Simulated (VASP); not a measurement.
Write the native input for VASP 6.6.1 that does the following.

```
Task                   : single point
Functional             : PBE
Potentials or basis    : VASP PAW PBE potentials, release 64 (O, Fe)
Cutoff                 : 600 eV
k mesh                 : 3 × 3 × 3
Occupations            : fermi-dirac, width 0.15 eV
Spin                   : collinear spin, antiferromagnetic start
Starting moments       : [0.0, 2.9, -2.9] μB
Hubbard terms          : Fe d U = 4.0 eV
Dipole correction      : no
Further INCAR settings : ALGO = Normal; EDIFF = 1e-06; NBANDS = 22
```

The structure of Fe2O lies in POSCAR:

```
Fe2O
1.0
    2.6277790000     -0.0265510000     -0.0219190000
   -1.3368820000      2.3182130000     -0.0389010000
   -0.0357940000     -0.0940180000      4.2916850000
O Fe
1 2
Direct
    0.4711340000      0.6286170000      0.8822130000
    0.7619570000      1.2552900000      1.1492850000
    1.0893090000      0.9778980000      1.6550690000
```

The input as run:

INCAR

```
SYSTEM = Fe2O
PREC     = Accurate       ! precision mode
ENCUT    = 600            ! plane-wave cutoff, eV
EDIFF    = 1E-6           ! SCF threshold, eV
ISMEAR   = -1             ! smearing method
SIGMA    = 0.15           ! smearing width, eV
LREAL    = .False.        ! projectors in reciprocal space
LASPH    = .True.         ! aspherical terms in the spheres
NELM     = 200            ! most SCF steps
ALGO     = Normal         ! electronic algorithm
ISIF     = 2              ! what is computed and relaxed
LWAVE    = .False.        ! write WAVECAR
LCHARG   = .True.         ! write CHGCAR
ISPIN    = 2              ! spin polarisation
MAGMOM   = 0 2.9 -2.9     ! initial moments
LORBIT   = 11             ! projections on sites
LMAXMIX  = 4              ! l up to which the mixer works
LDAU     = .True.         ! DFT+U
LDAUTYPE = 2            
LDAUL    = -1 2           ! shell
LDAUU    = 0 4            ! U, eV
LDAUJ    = 0 0          
LDAUPRINT= 1            
GGA      = PE             ! functional
LELF     = .True.         ! ELF
LVHAR    = .True.       
NBANDS   = 22             ! bands
GGA_COMPAT= .False.
```

KPOINTS

```
regular mesh
0
Gamma
  3 3 3
  0 0 0
```

Potentials or basis: VASP PAW PBE potentials, release 64 (O, Fe).

Command:

```sh
$ cat potpaw_PBE.64/O/POTCAR potpaw_PBE.64/Fe/POTCAR > POTCAR
$ mpirun -np 1 vasp_std > vasp.out
```

Results of the run:

```
Pressure                                              : 97.3 GPa
Largest force                                         : 8.331 eV/Å
Band gap on the k mesh                                : 0.26 eV
Net moment                                            : 0.00 μB per cell
Site moments                                          : O -0.01; Fe +3.19, -3.14 μB
Valence electrons inside the program's atomic spheres : O 5.26; Fe 7.50, 7.80
```

Caveat: the k points lie up to 0.91 Å⁻¹ apart, too coarse for converged energies, forces and pressures; forces of over 1 eV/Å act on the atoms, so gaps and moduli don't describe the material at rest.

Run time: 2.2 min on 1 thread of Intel Xeon 8481C (shared host), peak memory 0.18 GiB.
